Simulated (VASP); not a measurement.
A run of VASP 6.6.1 is set up as follows.

File INCAR:

```
PREC = Accurate
ENCUT = 600
EDIFF = 1E-7
ISMEAR = 0
SIGMA = 0.1
LREAL = False
LASPH = True
NELM = 200
ALGO = Normal
ISIF = 3
LWAVE = False
LCHARG = False
GGA = PE
IBRION = 2
NSW = 90
EDIFFG = -0.04
GGA_COMPAT = False
NELMIN = 4
LMAXMIX = 6
```

The input KPOINTS:

```
Automatic mesh
0
Gamma
  6 6 6
```

POSCAR

```
ErO
1.0
    0.0000000000      2.7138176600      2.7138176600
    2.7138176600      0.0000000000      2.7138176600
    2.7138176600      2.7138176600      0.0000000000
Er O
1 1
Direct
    0.7500000000      0.7500000000      0.7500000000
    0.0000000000      0.0000000000      0.0000000000
```

Potentials or basis: VASP PAW PBE potentials, release 64 (Er_3, O), 4f in core.

Command:

```console
$ cat potpaw_PBE.64/Er_3/POTCAR potpaw_PBE.64/O/POTCAR > POTCAR
$ mpirun -np 1 vasp_std > vasp.out
```

(1) Estimate the space group after relaxing (to 0.1 Å).

(2) What does it give for the band gap on the k mesh?

## Answers

(1) F-43m (No. 216).

(2) zero (an odd number of electrons rules out a gap without spin polarisation).

Caveat: spin-orbit coupling is left out, which moves the levels of the heavy elements; the 4f electrons are frozen in the core, so they carry no moment and show no levels; an odd number of electrons without spin polarisation forces a metal; a magnetic or distorted state may lie lower; the run has no spin polarisation.

The PBE cell relaxation behind this (2 atoms in its input) took 16 s of wall time on one MPI rank of Intel Xeon 6975P-C (Granite Rapids). The host was shared with other jobs, which can slow a run.
